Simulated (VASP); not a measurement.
ReP: single point with PBEsol

Crystal: ReP.

```xyz
2
Lattice="0.0000 2.4012 2.4012 2.4012 0.0000 2.4012 2.4012 2.4012 0.0000" Properties=species:S:1:pos:R:3 pbc="T T T"
Re    2.4012    2.4012    2.4012
P     0.0000    0.0000    0.0000
```

```yaml
Program: VASP 6.6.1
Task: single point
Functional: PBEsol
Potentials_or_basis: VASP PAW PBE potentials, release 64 (Re, P)
Cutoff: 520 eV
k_mesh: 12 × 12 × 12
Occupations: gaussian, width 0.05 eV
Spin: no spin polarisation
Dipole_correction: no
Further_INCAR_settings: ALGO = Normal; EDIFF = 1e-06; NBANDS = 13
```

```
Pressure               : 12.6 GPa
Band gap on the k mesh : zero (bands 6 and 7 overlap by 0.81 eV)
```

Levels at points of the mesh, in eV from the Fermi level:
| k point | band 2 | band 3 | band 4 | band 5 | band 6 | band 7 | band 8 | band 9 | band 10 | band 11 |
| --- | --- | --- | --- | --- | --- | --- | --- | --- | --- | --- |
| (0.00, 0.00, 0.00) | -3.22 | -3.22 | -3.22 | -2.72 | -2.72 | -0.26 | -0.26 | -0.26 | 6.86 | 8.73 |
| (0.50, 0.00, 0.00) | -9.30 | -6.03 | -6.03 | -0.25 | -0.25 | 0.69 | 3.22 | 6.30 | 6.30 | 8.00 |
| (0.50, 0.50, 0.00) | -6.28 | -5.38 | -2.63 | -2.63 | -1.47 | 0.55 | 0.59 | 0.59 | 5.15 | 12.18 |

It took 20 s on 1 thread of Intel Xeon 8481C, with other jobs on the host, peak memory 0.18 GiB.

Caveat: the cell stands under pressure; the PAW data sets were made with another functional, which shifts forces and pressure a little; spin-orbit coupling is left out, which moves the levels of the heavy elements.
